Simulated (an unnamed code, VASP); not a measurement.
**Two plane-wave programs on Hf16HN16**

```
Hf N H
1.0
    -4.54786    4.54786    4.54786
     4.54786   -4.54786    4.54786
     4.54786    4.54786   -4.54786
Hf N H
16 16 1
Direct
  0.00265 0.00219 0.00134
  0.99718 0.24921 0.74582
  0.00011 0.50252 0.50275
  0.99791 0.74715 0.25007
  0.24974 0.99663 0.74595
  0.24985 0.24945 0.49715
  0.25102 0.49799 0.24973
  0.25089 0.74677 0.99694
  0.50388 0.99946 0.50236
  0.49850 0.24962 0.24984
  0.50303 0.50295 0.99947
  0.50087 0.75344 0.75267
  0.74733 0.99710 0.25022
  0.74743 0.24946 0.99661
  0.75393 0.50010 0.75243
  0.75386 0.75378 0.50006
  0.00377 0.00307 0.49921
  0.98051 0.24987 0.24953
  0.00354 0.49941 0.00268
  0.00091 0.75333 0.75317
  0.25048 0.97987 0.24956
  0.25062 0.24988 0.97966
  0.25058 0.49678 0.74609
  0.25045 0.74631 0.49644
  0.50008 0.00301 0.00260
  0.49756 0.24995 0.74615
  0.52056 0.51988 0.51970
  0.49726 0.74626 0.24952
  0.75401 0.00021 0.75321
  0.74700 0.24996 0.49647
  0.74698 0.49679 0.24949
  0.75402 0.75332 0.00002
  0.25056 0.24990 0.24962
```

Alike in both runs: functional PBE; k mesh 2 × 2 × 2; occupations methfessel-paxton of order 1, width 0.1 eV; no spin polarisation.

The unnamed code relaxed the structure, and its values are those at the end. VASP's run is a single point on that final structure, the one shown.

|  | VASP | unnamed code |
| --- | --- | --- |
| version | VASP 6.6.1 | unnamed code |
| potentials or method | VASP PAW PBE potentials, release 64 (Hf_pv, N, H), cutoff 520 eV | plane-wave PAW DFT |
| valence electrons in the cell | 241 | 497 |

```tsv
	VASP	unnamed code	unnamed code less VASP
rms of the force components (eV/Å)	0.007	0.003	-0.0034
```

VASP's potentials hold 241 valence electrons a cell and the unnamed code's 497, so a difference there can come from the potentials and not from the codes. The unnamed code's warnings: bands unlocked at the loops exit.

The k mesh is coarse, so the values compare programs but aren't converged. Neither program's run includes spin-orbit coupling.

Run times:

|  | unnamed code | VASP |
| --- | --- | --- |
| wall time | 30 s | not given |
| run on | 2 threads | 1 core |
| processor | AMD EPYC 7R13 (Zen 3) | AMD EPYC 7R13 (Zen 3) |
| GPUs | 1 NVIDIA H100 GPU | none |
| launch command | not recorded | `mpirun -np 1 vasp_std > vasp.out` |

Each time is that of a single run on a host shared with other jobs, which can slow it. The unnamed code's time covers its whole relaxation, of 8 steps. The unnamed code was a development build. These times show the scale of the cost.
